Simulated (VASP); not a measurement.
Input of a VASP 6.6.1 run:

The input INCAR:

```
SYSTEM = GaN
  PREC = Accurate
  ENCUT = 520
  EDIFF = 1E-6
  ISMEAR = 0
  SIGMA = 0.05
  LREAL = .FALSE.
  LASPH = .TRUE.
  NELM = 120
  ALGO = Normal
  ISIF = 2
  LWAVE = .FALSE.
  LCHARG = .FALSE.
  LDIPOL = .TRUE.
  IDIPOL = 3
  DIPOL = 0.5 0.5 0.374
  GGA = PE
  IVDW = 12
  NBANDS = 26
  GGA_COMPAT = .FALSE.
  NELMDL = -8
```

The input KPOINTS:

```
Automatic mesh
0
G
  9 9 1
  0 0 0
```

POSCAR

```
GaN
1.0
    3.2065728721      0.0000000000      0.0000000000
   -1.6032864360      2.7769735663      0.0000000000
    0.0000000000      0.0000000000     17.5000000000
Ga N
2 2
Direct
    0.3333333333      0.6666666667      0.2571428571
    0.6666666667      1.3333333333      0.4914285714
    0.6666666667      0.3333333333      0.2571428571
    1.0000000000      1.0000000000      0.4914285714
```

Potentials or basis: VASP PAW PBE potentials, release 64 (Ga_d, N).

Run with:

```console
$ cat potpaw_PBE.64/Ga_d/POTCAR potpaw_PBE.64/N/POTCAR > POTCAR
$ mpirun -np 1 vasp_std > vasp.out
```

(1) Predict the band gap on the k mesh.

(2) What does it give for the largest force?

(3) What does it give for the dispersion energy per atom?

Answers

(1) 1.86 eV (least direct gap 2.15 eV).

(2) 0.094 eV/Å.

(3) -0.118 eV.

Caveat: the cell differs from its parent crystal (layers slid over each other).

Timing: the PBE+D3(BJ) single point behind this (4 atoms in its input) took 2.5 min of wall time on one MPI rank of Intel Xeon 8259CL. The host was shared with other jobs, which can slow a run.
